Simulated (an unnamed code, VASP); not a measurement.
## One calculation of MgO, two programs

```
Mg O
1.0
     1.57413   -1.78107    0.00000
     1.57413    1.78107    0.00000
     0.00000    0.00000    4.32391
Mg O
1 1
Direct
  0.50000 0.50000 0.00000
  0.00000 0.00000 0.00000
```

Alike in both runs: task relaxation of cell and atoms; functional PBE; k mesh 8 × 8 × 4; occupations gaussian, width 0.1 eV; no spin polarisation.

|  | VASP | unnamed code |
| --- | --- | --- |
| version | VASP 6.6.1 | unnamed code |
| potentials or method | VASP PAW PBE potentials, release 64 (Mg_sv, O) | scalar-relativistic, plane waves, PAW |
| plane-wave cutoff (eV) | 840 | 420 |
| valence electrons in the cell | 16 | 16 |

|  | VASP | unnamed code | unnamed code less VASP |
| --- | --- | --- | --- |
| gap on the k mesh at the Fermi level, each at its own relaxed structure (eV) | 2.05 | 2.10 | +0.050 |
| relaxed volume (Å³/atom) | 17.26 | 17.89 | +0.626 |
| relaxed length of the cell vector where the two differ most in proportion (Å) | 4.325 | 4.473 | +0.1474 |

Noted on VASP's run: the volume moved by over 15 %.

Time and hardware:

- unnamed code: 22 s of wall time on 1 thread of an Arm Neoverse V1, started by `dft run input.yaml --threads 1 --pin off --max-ram 2048MiB --backend cpu --events-out ev --progress --plain --runs-dir out`.

Each time is that of a single run on a shared host, so it is rough. The unnamed code's time covers its whole relaxation, of 15 steps. The unnamed code was a development build. These times show the scale of the cost.
